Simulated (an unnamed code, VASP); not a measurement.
**Two plane-wave programs on Bi**

```
Bi
1.0
     2.27300    1.31232    3.95400
    -2.27300    1.31232    3.95400
     0.00000   -2.62463    3.95400
Bi
2
Direct
  0.23389 0.23389 0.23389
  0.76611 0.76611 0.76611
```

Alike in both runs: task electric field gradients; functional LDA; k mesh 11 × 11 × 11; occupations fermi-dirac, width 0.03 eV; no spin polarisation.

```csv
,VASP,unnamed code
version,VASP 6.6.1,unnamed code
potentials or method,"VASP PAW LDA potentials, release 64 (Bi_d)","PAW with the unnamed code's default frozen-core files, scalar-relativistic"
plane-wave cutoff (eV),520,420
valence electrons in the cell,30,30
```

|  | VASP | unnamed code | unnamed code less VASP |
| --- | --- | --- | --- |
| pressure (GPa) | -1.8 | -1.8 | -0.07 |
| traceless stress, the component that is largest in VASP (GPa) | 0.10 | 0.12 | +0.022 |
| rms of the force components (eV/Å) | 0.035 | 0.022 | -0.0131 |
| size of Vzz on the site where it differs most (V/Å²) | 31.4 | 32.6 | +1.15 |

LDA's correlation is that of Perdew and Zunger in VASP and of Perdew and Wang (1992) in the unnamed code. Atom by atom the forces differ by 0.013 eV/Å (rms over components).

Spin-orbit coupling is off throughout.

Cost of the runs:

|  | VASP | unnamed code |
| --- | --- | --- |
| wall time | not given | 30 s |
| run on | 1 core | 1 thread |
| processor | Intel Xeon Platinum 8559C (Emerald Rapids) | Arm Neoverse V1 |
| launch command | `mpirun -np 1 vasp_std > vasp.out` | `dft run input.yaml --threads 1 --pin off --max-ram 3072MiB --backend cpu --events-out ev --progress --plain --runs-dir out` |

Each run was timed once on a host shared with other jobs, which can slow it. A time includes anything else that the run computed. The unnamed code was a development build. These times show the scale of the cost.
